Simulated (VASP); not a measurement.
# Ga2Ge (I4/mmm) in VASP: single point with PBE

Aim: the single point of Ga2Ge with PBE.

Program: VASP 6.6.1. These are calculated values, not measurements. Logs are shortened: lines on timing, memory, paths and dates and some standing lists are left out, and cuts for length are marked.

## Step 1: The cell of the first run

Symmetry: I4/mmm, No. 139, tetragonal system. The conventional cell has a = 3.309 Å, b = 3.309 Å, c = 8.118 Å, α = 90.00°, β = 90.00°, γ = 90.00°. Ge (site symmetry 4/mmm) has 10 Ga at 2.70 Å and 4 Ge at 3.31 Å within 3.6 Å. Ga (site symmetry 4mm) has 9 Ga at 2.70 to 3.31 Å and 5 Ge at 2.70 Å within 3.6 Å.

## Step 2: Single point, PBE

The input, POSCAR:

```
Ga2Ge
1.0
    0.0000000000      3.3088560000      0.0000000000
    3.3088560000      0.0000000000      0.0000000000
    1.6544280000      1.6544280000     -4.0588080000
Ge Ga
1 2
Direct
    0.0000000000      0.0000000000      0.0000000000
    0.3330000000      0.3330000000      0.3340000000
    0.6670000000      0.6670000000      0.6660000000
```

The input, INCAR.step1:

```
SYSTEM = Ga2Ge
PREC = Accurate
ENCUT = 410
EDIFF = 1E-6
ISMEAR = -1
SIGMA = 0.1
LREAL = .False.
LASPH = .True.
NELM = 120
ALGO = Normal
ISIF = 2
LWAVE = .False.
LCHARG = .True.
GGA = PE
NBANDS = 27
GGA_COMPAT = .False.
NEDOS = 2001
LORBIT = 11
```

The input, KPOINTS.step1:

```
Automatic mesh
0
Gamma
  11 11 11
  0 0 0
```

The input, INCAR.step2:

```
SYSTEM = Ga2Ge
PREC = Accurate
ENCUT = 410
EDIFF = 1E-6
ISMEAR = -5
SIGMA = 0.1
LREAL = .False.
LASPH = .True.
NELM = 120
ALGO = Normal
ISIF = 2
LWAVE = .False.
LCHARG = .False.
GGA = PE
LORBIT = 11
NBANDS = 27
NEDOS = 2001
ICHARG = 11
GGA_COMPAT = .False.
```

The input, KPOINTS.step2:

```
Automatic mesh
0
Gamma
  17 17 17
  0 0 0
```

Potentials or basis: VASP PAW PBE potentials, release 64 (Ge_d, Ga_d).

Run with:

```sh
$ cat potpaw_PBE.64/Ge_d/POTCAR potpaw_PBE.64/Ga_d/POTCAR > POTCAR
$ cp INCAR.step1 INCAR
$ cp KPOINTS.step1 KPOINTS
$ mpirun -np 1 vasp_std > vasp.out
$ cp INCAR.step2 INCAR
$ cp KPOINTS.step2 KPOINTS
$ mpirun -np 1 vasp_std > vasp.out
```

OUTCAR:

```text
SYSTEM = Ga2Ge
   PREC = Accurate
   ENCUT = 410
   EDIFF = 1E-6
   ISMEAR = -5
   LREAL = .False.
   LASPH = .True.
   NELM = 120
   ISIF = 2
   GGA = PE
   LORBIT = 11
   ICHARG = 11

 ion  position               nearest neighbor table
   1  0.000  0.000  0.000-   3 2.70   2 2.70   3 2.70   3 2.70   2 2.70   3 2.70   3 2.70   2 2.70
                             2 2.70   2 2.70
   2  0.333  0.333  0.334-   3 2.70   3 2.70   3 2.70   3 2.70   1 2.70   1 2.70   1 2.70   1 2.70
                             1 2.70   3 2.71
   3  0.667  0.667  0.666-   2 2.70   2 2.70   2 2.70   2 2.70   1 2.70   1 2.70   1 2.70   1 2.70
                             1 2.70   2 2.71

  LATTYP: Found a body centered tetragonal cell.
 ALAT       =     3.3088560000
 C/A-ratio  =     2.4532998716

  Lattice vectors:

 A1 = (  -1.6544280000,   1.6544280000,   4.0588080000)
 A2 = (   1.6544280000,  -1.6544280000,   4.0588080000)
 A3 = (   1.6544280000,   1.6544280000,  -4.0588080000)

Analysis of symmetry for initial positions (statically):
=====================================================================
 Subroutine PRICEL returns:
 Original cell was already a primitive cell.

 Routine SETGRP: Setting up the symmetry group for a
 body centered tetragonal supercell.

 Subroutine GETGRP returns: Found 16 space group operations
 (whereof 16 operations were pure point group operations)
 out of a pool of 16 trial point group operations.

The static configuration has the point symmetry D_4h.

Analysis of symmetry for dynamics (positions and initial velocities):
=====================================================================
 Subroutine PRICEL returns:
 Original cell was already a primitive cell.

 Routine SETGRP: Setting up the symmetry group for a
 body centered tetragonal supercell.

 Subroutine GETGRP returns: Found 16 space group operations
 (whereof 16 operations were pure point group operations)
 out of a pool of 16 trial point group operations.

The dynamic configuration has the point symmetry D_4h.

 Subroutine INISYM returns: Found 16 space group operations
 (whereof 16 operations are pure point group operations),
 and found     1 'primitive' translations

----------------------------------------------------------------------------------------

                                     Primitive cell

  volume of cell :      44.4380

  direct lattice vectors                    reciprocal lattice vectors
[... 98 lines left out ...]
   ISYM   =      2    0-nonsym 1-usesym 2-fastsym
   POTIM  = 0.5000    time-step for ionic-motion
   TEBEG  =    0.0;   TEEND  =   0.0 temperature during run
   PSTRESS=    0.0 pullay stress
   NELECT =      40.0000    total number of electrons
   NUPDOWN=      -1.0000    fix difference up-down
   EMIN   =  10.00;   EMAX   =-10.00  energy-range for DOS
   EFERMI =   0.00;   METHOD = LEGACY
   ISMEAR =    -5;   SIGMA  =   0.10  broadening in eV -4-tet -1-fermi 0-gaus
   EFERMI_NEDOS =   21; number of points for ismear=-14 and -15
   IALGO  =     38    algorithm
   IMIX   =      4    mixing-type and parameters
     AMIX     =   0.40;   BMIX     =  1.00
     AMIX_MAG =   1.60;   BMIX_MAG =  1.00
  volume/ion in A,a.u.               =      14.81        99.96
  Fermi-wavevector in a.u.,A,eV,Ry     =   1.580678  2.987048 33.994741  2.498543
  Thomas-Fermi vector in A             =   2.680869
   LORBIT       =     11    0 simple, 1 ext, 2 COOP (PROOUT), +10 PAW based schemes
   GGA     = PE    functional components
   LHFCALC =     F    Hartree Fock is set to
   AEXX    =    0.0000 exact exchange contribution
   IVDW    =     0    specifies the selected vdW correction
   LEPSILON=     F    determine dielectric tensor
   LRPA    =     F    only Hartree local field effects (RPA)
 non-spin polarized calculation
 Fermi weights with tetrahedron method with Bloechl corrections
  energy-cutoff  :      410.00
  volume of cell :       44.44
 maximum number of plane-waves:       857
 NGX is ok and might be reduce to    24

 number of electron      40.0000012 magnetization

 Free energy of the ion-electron system (eV)
  ---------------------------------------------------
  ext. energy  EPLUGINS =         0.00000000
  ---------------------------------------------------
  free energy    TOTEN  =        -9.12741189 eV

  energy without entropy =       -9.12741189  energy(sigma->0) =       -9.12741189

 E-fermi :   8.6467     XC(G=0): -12.3725

 val. band max:        8.8633589956   @ k =  -0.2353   0.0000   0.1765
 cond. band min:       8.3668618657   @ k =   0.4706   0.3529   0.0000
 fundamental gap:     -0.4964971299
 Fermi energy:         8.6467280411

 k-point     1 :       0.0000    0.0000    0.0000
  band No.  band energies     occupation
      1     -16.1929      2.00000
      2     -16.1766      2.00000
      3     -16.1678      2.00000
      4     -16.1678      2.00000
      5     -16.1513      2.00000
      6      -6.7149      2.00000
[... 709 lines left out ...]
     26      16.7265      0.00000
     27      17.9896      0.00000

 [... further k-points ...]

------------------------ aborting loop because EDIFF is reached ----------------------------------------

  FORCE on cell =-STRESS in cart. coord.  units (eV):
  Direction    XX          YY          ZZ          XY          YZ          ZX
  --------------------------------------------------------------------------------------
  -------------------------------------------------------------------------------------
  Total        6.9066325      6.9066325      7.1183271      0.0000000      0.0000000      0.0000000
  in kB      249.0133819    249.0133819    256.6458692      0.0000000      0.0000000      0.0000000
  external PRESSURE =     251.5575443 kB  Pullay stress =       0.0000000 kB

 VOLUME and BASIS-vectors are now :
 -----------------------------------------------------------------------------
  energy-cutoff  :      410.00
  volume of cell :       44.44
      direct lattice vectors                 reciprocal lattice vectors
     0.000000000  3.308856000  0.000000000     0.000000000  0.302219256  0.123188877
     3.308856000  0.000000000  0.000000000     0.302219256  0.000000000  0.123188877
     1.654428000  1.654428000 -4.058808000     0.000000000  0.000000000 -0.246377754

 POSITION                                       TOTAL-FORCE (eV/Angst)
 -----------------------------------------------------------------------------------
      0.00000      0.00000      0.00000         0.000000      0.000000      0.000000
      1.65443      1.65443     -1.35564        -0.000000     -0.000000      0.063354
      3.30886      3.30886     -2.70317         0.000000      0.000000     -0.063354
 -----------------------------------------------------------------------------------
    total drift:                               -0.000000     -0.000000      0.000000

  FREE ENERGIE OF THE ION-ELECTRON SYSTEM (eV)
  ---------------------------------------------------
  free  energy   TOTEN  =        -9.1274118860 eV

  energy  without entropy=       -9.1274118860  energy(sigma->0) =       -9.12741189

 total charge

# of ion       s       p       d       tot
------------------------------------------
    1        1.240   1.098  10.071  12.408
    2        1.002   0.722  10.014  11.739
    3        1.002   0.722  10.014  11.739
--------------------------------------------------
tot          3.244   2.542  30.100  35.886
```

OSZICAR.step1:

```text
N       E                     dE             d eps       ncg     rms          rms(c)
DAV:   1     0.226545808882E+03    0.22655E+03   -0.17223E+04  7709   0.320E+03
DAV:   2     0.218898250744E+02   -0.20466E+03   -0.19996E+03  6898   0.493E+02
DAV:   3    -0.841887403344E+01   -0.30309E+02   -0.30036E+02  7639   0.143E+02
DAV:   4    -0.924779999524E+01   -0.82893E+00   -0.82741E+00  7929   0.270E+01
DAV:   5    -0.926309116295E+01   -0.15291E-01   -0.15288E-01  7965   0.381E+00    0.244E+00
DAV:   6    -0.917007761000E+01    0.93014E-01   -0.17238E-01  8732   0.662E+00    0.129E+00
DAV:   7    -0.914533256069E+01    0.24745E-01   -0.38434E-02 10414   0.235E+00    0.309E-01
DAV:   8    -0.914260507215E+01    0.27275E-02   -0.43539E-03  7703   0.770E-01    0.538E-02
DAV:   9    -0.914255599973E+01    0.49072E-04   -0.35669E-04  8934   0.204E-01    0.354E-02
DAV:  10    -0.914255553512E+01    0.46461E-06   -0.21262E-05  7895   0.496E-02    0.127E-02
DAV:  11    -0.914255558484E+01   -0.49723E-07   -0.37892E-06  7105   0.278E-02
   1 F= -.91425556E+01 E0= -.91237971E+01  d E =-.375170E-01
```

It took 3.9 min on 1 thread of Intel Xeon (Emerald Rapids), shared host; peak memory 0.45 GiB.

What came out:

```yaml
Valence_electrons_inside_the_program's_atomic_spheres: Ge 12.41; Ga 11.74
```
